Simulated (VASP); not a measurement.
A run of VASP 6.6.1 is set up as follows.

POSCAR

```
KScS2
1.0
    3.9717597537      0.0000000000      0.0000000000
    0.0000000000      3.9717597537      0.0000000000
    0.0000000000      0.0000000000     11.6779032071
K S Sc
2 4 2
Direct
    0.5000000000      0.0000000000      0.8916029253
    0.0000000000      0.5000000000      0.1083970747
    0.5000000000      0.0000000000      0.1771516792
    0.0000000000      0.5000000000      0.3978830440
    0.5000000000      0.0000000000      0.6021169560
    0.0000000000      0.5000000000      0.8228483208
    0.5000000000      0.0000000000      0.3748871759
    0.0000000000      0.5000000000      0.6251128241
```

File INCAR.step1:

```
SYSTEM = KScS2
PREC = Accurate
ENCUT = 520
ISMEAR = -1
SIGMA = 0.03
LREAL = .FALSE.
LASPH = .TRUE.
NELM = 100
NBANDS = 42
GGA = PE
ALGO = Normal
EDIFF = 1E-4
LWAVE = .TRUE.
LCHARG = .FALSE.
```

Contents of INCAR.step2:

```
SYSTEM = KScS2
PREC = Accurate
ENCUT = 520
EDIFF = 1E-6
ISMEAR = -1
SIGMA = 0.03
LREAL = .FALSE.
LASPH = .TRUE.
NELM = 100
ALGO = Normal
ISIF = 2
LWAVE = .FALSE.
LCHARG = .TRUE.
METAGGA = R2SCAN
LMIXTAU = .TRUE.
LUSE_VDW = .TRUE.
IVDW_NL = 2
BPARAM = 11.95
CPARAM = 0.0093
LELF = .TRUE.
LVHAR = .TRUE.
NBANDS = 42
ISTART = 1
```

The input KPOINTS:

```
regular mesh
0
G
  8 8 4
  0 0 0
```

Potentials or basis: VASP PAW PBE potentials, release 64 (K_sv, S, Sc_sv).

Run with:

```bash
$ cat potpaw_PBE.64/K_sv/POTCAR potpaw_PBE.64/S/POTCAR potpaw_PBE.64/Sc_sv/POTCAR > POTCAR
$ cp INCAR.step1 INCAR
$ mpirun -np 1 vasp_std > vasp.out
$ cp INCAR.step2 INCAR
$ mpirun -np 1 vasp_std > vasp.out
```

Problem. Predict the band gap on the k mesh.

Solution. 0.75 eV.

Problem. Predict the largest force.

Solution. 0.060 eV/Å.

Forces in eV/Å, atoms in the order of the input:
```
K    0.000  0.000  0.010
K    0.000  0.000 -0.010
S    0.000  0.000 -0.060
S    0.000  0.000 -0.013
S    0.000  0.000  0.013
S    0.000  0.000  0.060
Sc   0.000  0.000  0.041
Sc   0.000  0.000 -0.041
```

Caveat: semilocal functionals underestimate gaps, and a narrow one can read as zero; the PAW data sets were made with another functional, which shifts forces and pressure a little. A k mesh can miss the band edges.

Cost: the VASP run behind this (8 atoms in its input) took 21 min (wall time) on one MPI rank of Intel Xeon 8259CL. The host was shared, so the time is rough.
